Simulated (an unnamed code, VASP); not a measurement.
Two plane-wave programs on Sr

The input INCAR:

```
SYSTEM = Sr
PREC     = Accurate       ! precision mode
ENCUT    = 520            ! plane-wave cutoff, eV
EDIFF    = 1E-6           ! SCF threshold, eV
ISMEAR   = 0              ! smearing method
SIGMA    = 0.15           ! smearing width, eV
LREAL    = .False.        ! projectors in reciprocal space
LASPH    = .True.         ! aspherical terms in the spheres
NELM     = 60             ! most SCF steps
ALGO     = Fast           ! electronic algorithm
ISIF     = 2              ! what is computed and relaxed
LWAVE    = .False.        ! write WAVECAR
LCHARG   = .False.        ! write CHGCAR
GGA      = PS             ! functional
NBANDS   = 17             ! bands
```

KPOINTS

```
Automatic mesh
0
Gamma
  12 12 8
  0 0 0
```

Contents of POSCAR:

```
Sr
1.0
    4.4952849685      0.0000000000      0.0000000000
   -2.2476424843      3.6263999508      0.0000000000
    0.0000000000      0.0000000000      6.3970297469
Sr
2
Direct
    0.3333333333      0.6666666667      0.2500000000
    0.6666666667      0.3333333333      0.7500000000
```

Input for the unnamed code:

```yaml
crystal:
  lattice:
    - [4.4952849685, 0.0, 0.0]
    - [-2.2476424843, 3.6263999508, 0.0]
    - [0.0, 0.0, 6.3970297469]
  atoms:
    - { symbol: Sr, position: [0.3333333333, 0.6666666667, 0.25] }
    - { symbol: Sr, position: [0.6666666667, 0.3333333333, 0.75] }
basis:
  ecutwfc: 420
kpoints:
  mp_grid: { grid: [12, 12, 8] }
hamiltonian:
  xc: pbesol
  pseudopotentials: { kind: paw }
scf:
  occupations: { method: gaussian, width: 0.15 }
output:
  forces: true
  stress: true
  eigenvalues: true
```

Change from the starting cell: strain +e along x and -e along y +0.0367, strain +e along z and -e/2 along x and y -0.0700.

Alike in both runs: task single point; functional PBEsol; k mesh 12 × 12 × 8; occupations gaussian, width 0.15 eV; no spin polarisation.

```csv
,VASP,unnamed code
version,VASP 6.6.1,unnamed code
potentials or method,"VASP PAW PBE potentials, release 64 (Sr_sv)","scalar-relativistic, plane waves, PAW"
plane-wave cutoff (eV),520,420
valence electrons in the cell,20,20
```

```csv
,VASP,unnamed code,unnamed code less VASP
gap on the k mesh at the Fermi level (eV),none,none,-
pressure (GPa),0.2,0.2,-0.01
"traceless stress, the component that is largest in VASP (GPa)",1.45,1.45,-0.004
rms of the force components (eV/Å),0.059,0.059,-0.0001
```

VASP's potentials were made for PBE, not for PBEsol. Atom by atom the forces differ by 0.000 eV/Å (rms over components). A gap of «none» marks a metal or a gap that the smearing closes.

How long it took:

- unnamed code: 30 s of wall time on 1 thread of an Arm Neoverse N1, started by `dft run input.yaml --threads 1 --pin off --max-ram 2048MiB --backend cpu --events-out ev --progress --plain --runs-dir out`.

Each time is that of a single run on a shared host, so it is rough. A run may also have computed things that aren't shown. The unnamed code was a development build. These times show the scale of the cost.
